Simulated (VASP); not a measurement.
EuS:

```
Eu S
1.0
     4.21223    0.00000    0.00000
     2.10612    3.64790    0.00000
     2.10612    1.21597    3.43928
Eu S
1 1
Direct
  0.00000 0.00000 0.00000
  0.50000 0.50000 0.50000
```

```yaml
Program: VASP 6.6.1
Task: relaxation of cell and atoms
Functional: r2SCAN
Dispersion: D4
Potentials_or_basis: VASP PAW PBE potentials, release 64 (Eu, S)
Cutoff: 800 eV
k_mesh: 6 × 6 × 6
Occupations: fermi-dirac, width 0.1 eV
Spin: collinear spin, ferromagnetic start
Starting_moments: "[7.0, 0.0] μB"
```

At the start: pressure -3.2 GPa; volume 26.42 Å³/atom.

Question: How do energy, volume and symmetry change on relaxing?

Answer: Over 3 steps the energy falls by 17.2 meV/atom and the volume is 24.80 Å³/atom (-6.1 %); space group Fm-3m (No. 225, to 0.1 Å) before and after; moment 6.96 μB per cell.

Step by step:
```csv
step,energy change (eV),largest force (eV/Å),pressure (GPa),volume (Å³)
1,0.0000,0.0000,-3.20,52.85
2,-0.0325,0.0000,0.86,48.91
3,-0.0343,0.0000,0.00,49.60
```

Final structure:
```
CELL_PARAMETERS angstrom
4.12427 0.00000 0.00000
2.06213 3.57172 0.00000
2.06213 1.19057 3.36745
ATOMIC_POSITIONS crystal
Eu 0.00000 0.00000 0.00000
S 0.50000 0.50000 0.50000
```

Caveat: the PAW data sets were made with another functional, which shifts forces and pressure a little; a cell with one magnetic atom can't hold antiferromagnetic order, which such compounds often take; semilocal functionals describe open f shells poorly, which spoils levels, moments and volumes.

A run of the r2SCAN+D4 cell relaxation behind this (2 atoms in its input) took 25 min of wall time on one MPI rank of AMD EPYC 9R45 (Zen 5). The command was `mpirun -np 1 vasp_std > vasp.out`. The host was shared with other jobs, which can slow a run.
